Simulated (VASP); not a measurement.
# Fe (P6_3/mmc) in VASP: further runs

Fe is run at these levels: PBEsol; tasks: single point.

Everything below comes from runs of VASP 6.6.1. Logs are shortened: lines on timing, memory, paths and dates and some standing lists are left out, and cuts for length are marked.

## (1) The cell of the first run

It takes space group P6_3/mmc (No. 194, hexagonal). Conventional cell: a = 2.325 Å, b = 2.325 Å, c = 3.689 Å, α = 90.00°, β = 90.00°, γ = 120.00°. Within 3.0 Å of Fe (site symmetry -6m2) lie 12 Fe at 2.28 to 2.33 Å.

## (2) Single point, PBEsol (volume scaled by 0.88, then relaxed in part)

The input, INCAR:

```
ALGO = Fast
EDIFF = 1E-6
ENCUT = 520
GGA = PS
ISIF = 2
ISMEAR = 0
LASPH = True
LCHARG = False
LREAL = False
LWAVE = False
NBANDS = 15
NELM = 100
PREC = Accurate
SIGMA = 0.1
```

The input, KPOINTS:

```
k-points
0
Gamma
  18 18 12
```

The input, POSCAR:

```
Fe
1.0
    2.3251980313      0.0000000000      0.0000000000
   -1.1625990157      2.0136805639      0.0000000000
    0.0000000000      0.0000000000      3.6890061295
Fe
2
Direct
    0.3333333333      0.6666666667      0.2500000000
    0.6666666667      0.3333333333      0.7500000000
```

Potentials or basis: VASP PAW PBE potentials, release 64 (Fe).

Run with:

```console
$ cat potpaw_PBE.64/Fe/POTCAR > POTCAR
$ mpirun -np 1 vasp_std > vasp.out
```

OUTCAR:

```text
EDIFF = 1E-6
   ENCUT = 520
   GGA = PS
   ISIF = 2
   ISMEAR = 0
   LASPH = True
   LREAL = False
   NELM = 100
   PREC = Accurate

 ion  position               nearest neighbor table
   1  0.333  0.667  0.250-   2 2.28   2 2.28   2 2.28   2 2.28   2 2.28   2 2.28
   2  0.667  0.333  0.750-   1 2.28   1 2.28   1 2.28   1 2.28   1 2.28   1 2.28

  LATTYP: Found a hexagonal cell.
 ALAT       =     2.3251980313
 C/A-ratio  =     1.5865341704

  Lattice vectors:

 A1 = (   2.3251980313,   0.0000000000,   0.0000000000)
 A2 = (  -1.1625990157,   2.0136805639,   0.0000000000)
 A3 = (   0.0000000000,   0.0000000000,   3.6890061295)

Analysis of symmetry for initial positions (statically):
=====================================================================
 Subroutine PRICEL returns:
 Original cell was already a primitive cell.

 Routine SETGRP: Setting up the symmetry group for a
 hexagonal supercell.

 Subroutine GETGRP returns: Found 24 space group operations
 (whereof 12 operations were pure point group operations)
 out of a pool of 24 trial point group operations.

The static configuration has the point symmetry D_3d.
 The point group associated with its full space group is D_6h.

Analysis of symmetry for dynamics (positions and initial velocities):
=====================================================================
 Subroutine PRICEL returns:
 Original cell was already a primitive cell.

 Routine SETGRP: Setting up the symmetry group for a
 hexagonal supercell.

 Subroutine GETGRP returns: Found 24 space group operations
 (whereof 12 operations were pure point group operations)
 out of a pool of 24 trial point group operations.

The dynamic configuration has the point symmetry D_3d.
 The point group associated with its full space group is D_6h.

 Subroutine INISYM returns: Found 24 space group operations
 (whereof 12 operations are pure point group operations),
 and found     1 'primitive' translations

----------------------------------------------------------------------------------------

                                     Primitive cell

  volume of cell :      17.2727

  direct lattice vectors                    reciprocal lattice vectors
     2.325198031  0.000000000  0.000000000     0.430070896  0.248301547  0.000000000
    -1.162599016  2.013680564  0.000000000     0.000000000  0.496603095  0.000000000
     0.000000000  0.000000000  3.689006130     0.000000000  0.000000000  0.271075722

  length of vectors
     2.325198031  2.325198031  3.689006130     0.496603095  0.496603095  0.271075722

  position of ions in fractional coordinates (direct lattice)
     0.333333333  0.666666667  0.250000000
     0.666666667  0.333333333  0.750000000

  ion indices of the primitive-cell ions
   primitive index   ion index
                 1           1
                 2           2

----------------------------------------------------------------------------------------

 KPOINTS: k-points

Automatic generation of k-mesh.
 Grid dimensions read from file:
 generate k-points for:   18   18   12

 Generating k-lattice:

  Cartesian coordinates                     Fractional coordinates (reciprocal lattice)
     0.023892828  0.013794530  0.000000000     0.055555556  0.000000000  0.000000000
     0.000000000  0.027589061  0.000000000     0.000000000  0.055555556  0.000000000
     0.000000000  0.000000000  0.022589643     0.000000000  0.000000000  0.083333333

  Length of vectors
     0.027589061  0.027589061  0.022589643

  Shift w.r.t. Gamma in fractional coordinates (k-lattice)
     0.000000000  0.000000000  0.000000000

 Subroutine IBZKPT returns following result:
 ===========================================

 Found    259 irreducible k-points:

 Following reciprocal coordinates:
            Coordinates               Weight
  0.000000  0.000000  0.000000      1.000000
  0.055556  0.000000  0.000000      6.000000
  0.111111  0.000000  0.000000      6.000000
  0.166667  0.000000  0.000000      6.000000
  0.222222  0.000000  0.000000      6.000000
  0.277778  0.000000  0.000000      6.000000
[... 16 lines left out ...]
  0.333333  0.111111  0.000000     12.000000
  0.388889  0.111111  0.000000     12.000000
 [... further k-points ...]
   k-points           NKPTS =    259   k-points in BZ     NKDIM =    259   number of bands    NBANDS=     15
   number of dos      NEDOS =    301   number of ions     NIONS =      2
   total plane-waves  NPLWV =   9072
   dimension x,y,z NGX =    18 NGY =   18 NGZ =   28
   dimension x,y,z NGXF=    36 NGYF=   36 NGZF=   56
   ions per type =               2
   NGX,Y,Z   is equivalent  to a cutoff of  12.87, 12.87, 12.62 a.u.
   NGXF,Y,Z  is equivalent  to a cutoff of  25.74, 25.74, 25.24 a.u.
 SYSTEM =  unknown system
   PREC   = accura    normal or accurate (medium, high low for compatibility)
   ISTART =      0    job   : 0-new  1-cont  2-samecut
   ICHARG =      2    charge: 1-file 2-atom 10-const
   ISPIN  =      1    spin polarized calculation?
   LNONCOLLINEAR =      F non collinear calculations
   LSORBIT =      F    spin-orbit coupling
   LASPH  =      T    aspherical Exc in radial PAW
   ENCUT  =  520.0 eV  38.22 Ry    6.18 a.u.   4.32  4.32  6.86*2*pi/ulx,y,z
   NELM   =    100;   NELMIN=  2; NELMDL= -5     # of ELM steps
   EDIFF  = 0.1E-05   stopping-criterion for ELM
   LREAL  =      F    real-space projection
   EDIFFG = 0.1E-04   stopping-criterion for IOM
   NSW    =      0    number of steps for IOM
   IBRION =     -1    ionic relax: 0-MD 1-quasi-New 2-CG
   NFREE  =      0    steps in history (QN), initial steepest desc. (CG)
   ISIF   =      2    stress and relaxation
   ISYM   =      2    0-nonsym 1-usesym 2-fastsym
   POTIM  = 0.5000    time-step for ionic-motion
   TEBEG  =    0.0;   TEEND  =   0.0 temperature during run
   PSTRESS=    0.0 pullay stress
   NELECT =      16.0000    total number of electrons
   NUPDOWN=      -1.0000    fix difference up-down
   EMIN   =  10.00;   EMAX   =-10.00  energy-range for DOS
   EFERMI =   0.00;   METHOD = LEGACY
   ISMEAR =     0;   SIGMA  =   0.10  broadening in eV -4-tet -1-fermi 0-gaus
   EFERMI_NEDOS =   21; number of points for ismear=-14 and -15
   IALGO  =     68    algorithm
   IMIX   =      4    mixing-type and parameters
     AMIX     =   0.40;   BMIX     =  1.00
     AMIX_MAG =   1.60;   BMIX_MAG =  1.00
  volume/ion in A,a.u.               =       8.64        58.28
  Fermi-wavevector in a.u.,A,eV,Ry     =   1.595860  3.015739 34.650909  2.546770
  Thomas-Fermi vector in A             =   2.693713
   LORBIT       =      0    0 simple, 1 ext, 2 COOP (PROOUT), +10 PAW based schemes
   GGA     = PS    functional components
   LHFCALC =     F    Hartree Fock is set to
   AEXX    =    0.0000 exact exchange contribution
   IVDW    =     0    specifies the selected vdW correction
   LEPSILON=     F    determine dielectric tensor
   LRPA    =     F    only Hartree local field effects (RPA)
 non-spin polarized calculation
 RMM-DIIS sequential band-by-band and
 Gauss-broadening in eV      SIGMA  =   0.10
  energy-cutoff  :      520.00
  volume of cell :       17.27
 maximum number of plane-waves:       494
 NGX is ok and might be reduce to    18
   NGX =  9   NGY =  9   NGZ = 13

 number of electron      16.0000006 magnetization

 Free energy of the ion-electron system (eV)
  ---------------------------------------------------
  ext. energy  EPLUGINS =         0.00000000
  ---------------------------------------------------
  free energy    TOTEN  =       -17.52303181 eV

  energy without entropy =      -17.51244884  energy(sigma->0) =      -17.51774032

 E-fermi :   8.7777     XC(G=0): -14.9477

 val. band max:        8.7713413462   @ k =   0.2778   0.1667   0.0000
 cond. band min:       8.7922970707   @ k =   0.2778   0.0000   0.0000
 fundamental gap:      0.0209557245
 Fermi energy:         8.7776868040

 k-point     1 :       0.0000    0.0000    0.0000
  band No.  band energies     occupation
      1      -1.1417      2.00000
      2       2.7306      2.00000
      3       6.6642      2.00000
      4       6.6642      2.00000
      5       6.8066      2.00000
      6       7.2652      2.00000
      7       7.2652      2.00000
      8       7.7327      2.00000
      9       7.7327      2.00000
     10       9.3604      0.00000
     11       9.6956      0.00000
     12       9.6956      0.00000
     13      19.3298      0.00000
     14      32.0504      0.00000
     15      36.2708      0.00000

 k-point     2 :       0.0556    0.0000    0.0000
  band No.  band energies     occupation
      1      -1.0090      2.00000
      2       2.8211      2.00000
      3       6.4417      2.00000
      4       6.7469      2.00000
      5       6.9956      2.00000
      6       7.2218      2.00000
      7       7.3380      2.00000
      8       7.6290      2.00000
      9       7.6738      2.00000
     10       8.4515      2.00000
     11       9.7248      0.00000
     12      10.7689      0.00000
     13      19.3292      0.00000
     14      31.7519      0.00000
     15      35.3126      0.00000

 k-point     3 :       0.1111    0.0000    0.0000
  band No.  band energies     occupation
      1      -0.6199      2.00000
      2       3.0722      2.00000
      3       6.1138      2.00000
      4       6.9894      2.00000
      5       7.0689      2.00000
      6       7.0742      2.00000
      7       7.2855      2.00000
      8       7.5145      2.00000
      9       7.5505      2.00000
     10       7.8716      2.00000
     11       9.7991      0.00000
     12      12.0899      0.00000
     13      19.3307      0.00000
     14      30.5398      0.00000
     15      33.9482      0.00000
[... 343 lines left out ...]
 k-point    23 :       0.3333    0.1111    0.0000
  band No.  band energies     occupation
      1       3.2379      2.00000
      2       3.6938      2.00000
      3       3.8396      2.00000
      4       5.5071      2.00000
      5       6.2668      2.00000
      6       6.9780      2.00000
      7       7.2358      2.00000
      8       9.2111      0.00000
      9       9.6776      0.00000
     10      10.0538      0.00000
     11      10.9342      0.00000
     12      17.7125      0.00000
     13      19.9903      0.00000
     14      21.9771      0.00000
     15      24.7917      0.00000

 k-point    24 :       0.3889    0.1111    0.0000
  band No.  band energies     occupation
      1       3.3378      2.00000
      2       3.6265      2.00000
      3       3.6688      2.00000
      4       5.8553      2.00000
      5       6.2281      2.00000
      6       6.8327      2.00000
      7       7.4114      2.00000
      8       9.6516      0.00000
      9       9.9012      0.00000
     10      10.0672      0.00000
     11      11.9248      0.00000
     12      16.0164      0.00000
     13      21.4196      0.00000
     14      22.4828      0.00000
     15      24.1559      0.00000

 [... further k-points ...]
[... 5 lines left out ...]
  --------------------------------------------------------------------------------------
  -------------------------------------------------------------------------------------
  Total        5.9526403      5.9526403      5.9353005     -0.0000000      0.0000000      0.0000000
  in kB      552.1541287    552.1541287    550.5457190     -0.0000000      0.0000000      0.0000000
  external PRESSURE =     551.6179921 kB  Pullay stress =       0.0000000 kB

 VOLUME and BASIS-vectors are now :
 -----------------------------------------------------------------------------
  energy-cutoff  :      520.00
  volume of cell :       17.27
      direct lattice vectors                 reciprocal lattice vectors
     2.325198031  0.000000000  0.000000000     0.430070896  0.248301547  0.000000000
    -1.162599016  2.013680564  0.000000000     0.000000000  0.496603095  0.000000000
     0.000000000  0.000000000  3.689006130     0.000000000  0.000000000  0.271075722

 POSITION                                       TOTAL-FORCE (eV/Angst)
 -----------------------------------------------------------------------------------
     -0.00000      1.34245      0.92225         0.000000     -0.000000      0.000000
      1.16260      0.67123      2.76675        -0.000000      0.000000      0.000000
 -----------------------------------------------------------------------------------
    total drift:                                0.000000     -0.000000     -0.000000

  FREE ENERGIE OF THE ION-ELECTRON SYSTEM (eV)
  ---------------------------------------------------
  free  energy   TOTEN  =       -17.5230318141 eV

  energy  without entropy=      -17.5124488355  energy(sigma->0) =      -17.51774032
```

It took 26 s on 1 thread of Intel Xeon 6975P-C (Granite Rapids), shared host; peak memory 0.17 GiB.

Results:

| Item | Value |
| --- | --- |
| Free energy | -17.5230 eV |
| Pressure | 55.2 GPa |
| Band gap on the k mesh | zero (band 8 reaches 9.97 eV, above the bottom of band 9 at 7.50 eV) |

Levels at points of the mesh, in eV from the Fermi level:
```tsv
k point	band 4	band 5	band 6	band 7	band 8	band 9	band 10	band 11	band 12	band 13
(0.00, 0.00, 0.00)	-2.11	-1.97	-1.51	-1.51	-1.04	-1.04	0.58	0.92	0.92	10.55
(0.50, 0.00, 0.00)	-2.47	-2.39	-1.92	-1.35	1.08	1.37	1.39	3.33	5.90	12.91
(0.00, 0.00, 0.50)	-2.60	-2.25	-2.25	-2.25	-2.25	0.43	0.43	0.43	0.43	19.14
(0.50, 0.00, 0.50)	-4.01	-0.81	-0.81	0.16	0.16	1.26	1.26	2.98	2.98	11.06
```

Caveat: the PAW data sets were made with another functional, which shifts forces and pressure a little; the run has no spin polarisation. Spin polarisation is off, so any magnetic state and its effect on volume and gap are missing.

## (3) Single point, PBEsol (volume scaled by 0.91, then relaxed in part)

The input, INCAR:

```
SYSTEM = Fe
PREC = Accurate
ENCUT = 520
EDIFF = 1E-7
ISMEAR = 0
SIGMA = 0.1
LREAL = .False.
LASPH = .True.
NELM = 100
ALGO = Normal
ISIF = 2
LWAVE = .False.
LCHARG = .False.
GGA = PS
NBANDS = 15
```

The input, KPOINTS:

```
Automatic mesh
0
Gamma
  18 18 12
  0 0 0
```

The input, POSCAR:

```
Fe
1.0
    2.3519155699      0.0000000000      0.0000000000
   -1.1759577850      2.0368186311      0.0000000000
    0.0000000000      0.0000000000      3.7285891869
Fe
2
Direct
    0.3333333333      0.6666666667      0.2500000000
    0.6666666667      0.3333333333      0.7500000000
```

Potentials or basis: VASP PAW PBE potentials, release 64 (Fe).

Run with:

```console
$ cat potpaw_PBE.64/Fe/POTCAR > POTCAR
$ mpirun -np 1 vasp_std > vasp.out
```

Wall time 25 s (1 thread of Intel Xeon 6975P-C (Granite Rapids), shared host); peak memory 0.17 GiB.

Results (log left out):

```
Free energy            : -17.6910 eV
Pressure               : 37.2 GPa
Band gap on the k mesh : zero (band 8 reaches 9.47 eV, above the bottom of band 9 at 7.12 eV)
```

Stress tensor (GPa, compression positive):
```
37.25  0.00  0.00
 0.00 37.25  0.00
 0.00  0.00 37.09
```

Levels at points of the mesh, in eV from the Fermi level:
| k point | band 6 | band 7 | band 8 | band 9 | band 10 | band 11 |
| --- | --- | --- | --- | --- | --- | --- |
| (0.00, 0.00, 0.00) | -1.44 | -1.44 | -1.00 | -1.00 | 0.56 | 0.88 |
| (0.50, 0.00, 0.00) | -1.83 | -1.28 | 1.03 | 1.30 | 1.33 | 3.18 |
| (0.00, 0.00, 0.50) | -2.14 | -2.14 | -2.14 | 0.41 | 0.41 | 0.41 |
| (0.50, 0.00, 0.50) | -0.77 | 0.15 | 0.15 | 1.19 | 1.19 | 2.87 |

Caveat: the PAW data sets were made with another functional, which shifts forces and pressure a little; the run has no spin polarisation.

## (4) Single point, PBEsol (volume scaled by 0.94, then relaxed in part)

The input, INCAR:

```
ALGO     = Normal         # electronic algorithm
EDIFF    = 1E-6           # SCF threshold, eV
ENCUT    = 520            # plane-wave cutoff, eV
GGA      = PS             # functional
ISIF     = 2              # what is computed and relaxed
ISMEAR   = 0              # smearing method
LASPH    = True           # aspherical terms in the spheres
LCHARG   = False          # write CHGCAR
LREAL    = False          # projectors in reciprocal space
LWAVE    = False          # write WAVECAR
NBANDS   = 15             # bands
NELM     = 60             # most SCF steps
PREC     = Accurate       # precision mode
SIGMA    = 0.1            # smearing width, eV
```

The input, KPOINTS:

```
k-points
0
Gamma
  18 18 12
```

The input, POSCAR:

```
Fe
1.0
    2.3780854516      0.0000000000      0.0000000000
   -1.1890427258      2.0594824135      0.0000000000
    0.0000000000      0.0000000000      3.7672074762
Fe
2
Direct
    0.3333333333      0.6666666667      0.2500000000
    0.6666666667      0.3333333333      0.7500000000
```

Run with:

```console
$ cat potpaw_PBE.64/Fe/POTCAR > POTCAR
$ mpirun -np 1 vasp_std > vasp.out
```

Run time: 23 s. Hardware: 1 thread of Intel Xeon 6975P-C (Granite Rapids), shared host; peak memory 0.17 GiB.

The run converged. Its results:

- Free energy: -17.7998 eV
- Pressure: 22.5 GPa
- Band gap on the k mesh: zero (band 8 reaches 9.00 eV, above the bottom of band 9 at 6.75 eV)

Stress tensor (GPa, compression positive):
```
22.52  0.00  0.00
 0.00 22.52  0.00
 0.00  0.00 22.35
```

Levels at points of the mesh, in eV from the Fermi level:
| k point | band 4 | band 5 | band 6 | band 7 | band 8 | band 9 | band 10 | band 11 | band 12 | band 13 |
| --- | --- | --- | --- | --- | --- | --- | --- | --- | --- | --- |
| (0.00, 0.00, 0.00) | -1.91 | -1.78 | -1.37 | -1.37 | -0.96 | -0.96 | 0.54 | 0.84 | 0.84 | 9.80 |
| (0.50, 0.00, 0.00) | -2.26 | -2.25 | -1.75 | -1.23 | 0.97 | 1.23 | 1.27 | 3.05 | 5.44 | 12.21 |
| (0.00, 0.00, 0.50) | -2.38 | -2.04 | -2.04 | -2.04 | -2.04 | 0.39 | 0.39 | 0.39 | 0.39 | 18.33 |
| (0.50, 0.00, 0.50) | -3.64 | -0.74 | -0.74 | 0.13 | 0.13 | 1.13 | 1.13 | 2.76 | 2.76 | 10.28 |

Caveat: the PAW data sets were made with another functional, which shifts forces and pressure a little; the run has no spin polarisation. Spin polarisation is off, so any magnetic state and its effect on volume and gap are missing.

## (5) Summary

| cell | gap on the mesh (eV) | pressure (GPa) |
| --- | --- | --- |
| a = 2.325, b = 2.325, c = 3.689 Å, angles 90.0, 90.0, 120.0°, 2 atoms | none | 55.2 |
| a = 2.352, b = 2.352, c = 3.729 Å, angles 90.0, 90.0, 120.0°, 2 atoms | none | 37.2 |
| a = 2.378, b = 2.378, c = 3.767 Å, angles 90.0, 90.0, 120.0°, 2 atoms | none | 22.5 |

Alike in all rows: task single point; level PBEsol; potentials or basis VASP PAW PBE potentials, release 64 (Fe); no spin polarisation; k mesh 18 × 18 × 12; cutoff (eV) 520; smearing gaussian 0.1 eV.

Caveats: the PAW data sets were made with another functional, which shifts forces and pressure a little; the run has no spin polarisation.

Total energies depend on the potentials used, so only differences within one code and one set of settings carry meaning.
